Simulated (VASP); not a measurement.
Write the native input for VASP 6.6.1 that does the following.

```yaml
Task: single point
Functional: PBE
Potentials_or_basis: VASP PAW PBE potentials, release 64 (Ba_sv, H)
Cutoff: 500 eV
k_mesh: 6 × 6 × 6
Occupations: gaussian, width 0.1 eV
Spin: no spin polarisation
Dipole_correction: no
Further_INCAR_settings: ALGO = Normal; EDIFF = 1e-06; NBANDS = 13
```

The structure of BaH2 lies in POSCAR:

```
BaH2
1.0
    3.2715849674      0.0000000000      0.0000000000
   -1.6357924837      2.8332756924      0.0000000000
    0.0000000000      0.0000000000      2.9786661573
Ba H
1 2
Direct
    0.0000000000      0.0000000000      0.0000000000
    0.3333333333      0.6666666667      0.5000000000
    0.6666666667      0.3333333333      0.5000000000
```

These files were run (other wordings do the same):

INCAR

```
ALGO = Normal
EDIFF = 1E-6
ENCUT = 500
GGA = PE
GGA_COMPAT = False
ISIF = 2
ISMEAR = 0
LASPH = True
LCHARG = True
LELF = True
LREAL = False
LVHAR = True
LWAVE = False
NBANDS = 13
NELM = 120
PREC = Accurate
SIGMA = 0.1
```

KPOINTS

```
k-points
0
Gamma
  6 6 6
```

Potentials or basis: VASP PAW PBE potentials, release 64 (Ba_sv, H).

The run is started by

```console
$ cat potpaw_PBE.64/Ba_sv/POTCAR potpaw_PBE.64/H/POTCAR > POTCAR
$ mpirun -np 1 vasp_std > vasp.out
```

It gave:

The pressure is 53.8 GPa and the band gap on the k mesh is zero (bands 6 and 7 overlap by 2.01 eV).

Caveat: the k points lie up to 0.37 Å⁻¹ apart, too coarse for converged energies and pressures of a metal; spin-orbit coupling is left out, which moves the levels of the heavy elements.

Run time: 13 s on 1 thread of Intel Xeon 8481C, on a shared host, peak memory 0.14 GiB.
